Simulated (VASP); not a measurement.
Here is a VASP 6.6.1 calculation.

Contents of INCAR:

```
SYSTEM = Nb
  PREC = Accurate
  ENCUT = 500
  EDIFF = 1E-6
  ISMEAR = 0
  SIGMA = 0.1
  LREAL = .FALSE.
  LASPH = .TRUE.
  NELM = 120
  ALGO = Normal
  ISIF = 2
  LWAVE = .FALSE.
  LCHARG = .FALSE.
  GGA = PS
  NBANDS = 12
  GGA_COMPAT = .FALSE.
```

KPOINTS

```
Automatic mesh
0
G
  26 26 26
  0 0 0
```

Contents of POSCAR:

```
Nb
1.0
    0.0000000000      2.0852061398      2.0852061398
    2.0852061398      0.0000000000      2.0852061398
    2.0852061398      2.0852061398      0.0000000000
Nb
1
Direct
    0.0000000000      0.0000000000      0.0000000000
```

Potentials or basis: VASP PAW PBE potentials, release 64 (Nb_sv).

Launch:

```bash
$ cat potpaw_PBE.64/Nb_sv/POTCAR > POTCAR
$ mpirun -np 1 vasp_std > vasp.out
```

Q: Predict the band gap on the k mesh.

A: Zero (an odd number of electrons rules out a gap without spin polarisation).

Q: What does it give for the pressure?

A: -0.4 GPa.

Caveat: the PAW data sets were made with another functional, which shifts forces and pressure a little.

Timing: the PBEsol single point behind this took 3.2 min (wall time) on one MPI rank of Intel Xeon 8259CL. The host was shared with other jobs.
